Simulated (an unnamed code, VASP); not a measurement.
## Sr in VASP and in the unnamed code

Contents of INCAR:

```
SYSTEM = Sr
PREC     = Accurate       ! precision mode
ENCUT    = 520            ! plane-wave cutoff, eV
EDIFF    = 1E-6           ! SCF threshold, eV
ISMEAR   = 0              ! smearing method
SIGMA    = 0.1            ! smearing width, eV
LREAL    = .FALSE.        ! projectors in reciprocal space
LASPH    = .TRUE.         ! aspherical terms in the spheres
NELM     = 100            ! most SCF steps
ALGO     = Fast           ! electronic algorithm
ISIF     = 2              ! what is computed and relaxed
LWAVE    = .FALSE.        ! write WAVECAR
LCHARG   = .TRUE.         ! write CHGCAR
GGA      = PE             ! functional
LELF     = .TRUE.         ! ELF
LVHAR    = .TRUE.       
NBANDS   = 17             ! bands
```

The input KPOINTS:

```
Automatic mesh
0
G
  10 10 10
  0 0 0
```

Contents of POSCAR:

```
Sr
1.0
   -3.6025061181      3.6025061181      2.1461303903
    3.6025061181     -3.6025061181      2.1461303903
    3.6025061181      3.6025061181     -2.1461303903
Sr
2
Direct
    0.7500000000      0.2500000000      0.5000000000
    0.0000000000      0.0000000000      0.0000000000
```

Input for the unnamed code:

```yaml
crystal:
  lattice:
    - [-3.6025061181, 3.6025061181, 2.1461303903]
    - [3.6025061181, -3.6025061181, 2.1461303903]
    - [3.6025061181, 3.6025061181, -2.1461303903]
  atoms:
    - { symbol: Sr, position: [0.75, 0.25, 0.5] }
    - { symbol: Sr, position: [0.0, 0.0, 0.0] }
basis:
  ecutwfc: 420
kpoints:
  mp_grid: { grid: [10, 10, 10] }
hamiltonian:
  xc: pbe
scf:
  occupations: { method: gaussian, width: 0.1 }
output:
  forces: true
  stress: true
  eigenvalues: true
```

Alike in both runs: task single point; functional PBE; k mesh 10 × 10 × 10; occupations gaussian, width 0.1 eV; no spin polarisation.

```csv
,VASP,unnamed code
version,VASP 6.6.1,unnamed code
potentials or method,"VASP PAW PBE potentials, release 64 (Sr_sv)","scalar-relativistic, plane waves, PAW"
plane-wave cutoff (eV),520,420
valence electrons in the cell,20,20
```

|  | VASP | unnamed code | unnamed code less VASP |
| --- | --- | --- | --- |
| gap on the k mesh at the Fermi level (eV) | none | none | - |
| pressure (GPa) | 0.0 | 0.0 | 0.00 |
| traceless stress, the component that is largest in VASP (GPa) | -1.81 | -1.81 | +0.004 |

A gap of «none» marks a metal or a gap that the smearing closes.

Cost of the runs:

|  | VASP | unnamed code |
| --- | --- | --- |
| wall time | not given | 13 s |
| run on | 1 core | 1 thread |
| processor | Intel Xeon Platinum 8259CL (Skylake/Cascade Lake) | not recorded |
| launch command | `mpirun -np 1 vasp_std > vasp.out` | `dft run input.yaml --threads 1 --pin off --max-ram 1331MiB --backend cpu --events-out ev --progress --plain --runs-dir out` |

Each time is that of a single run on a shared host, so it is rough. A run may also have computed things that aren't shown. The unnamed code was a development build. These times show the scale of the cost.
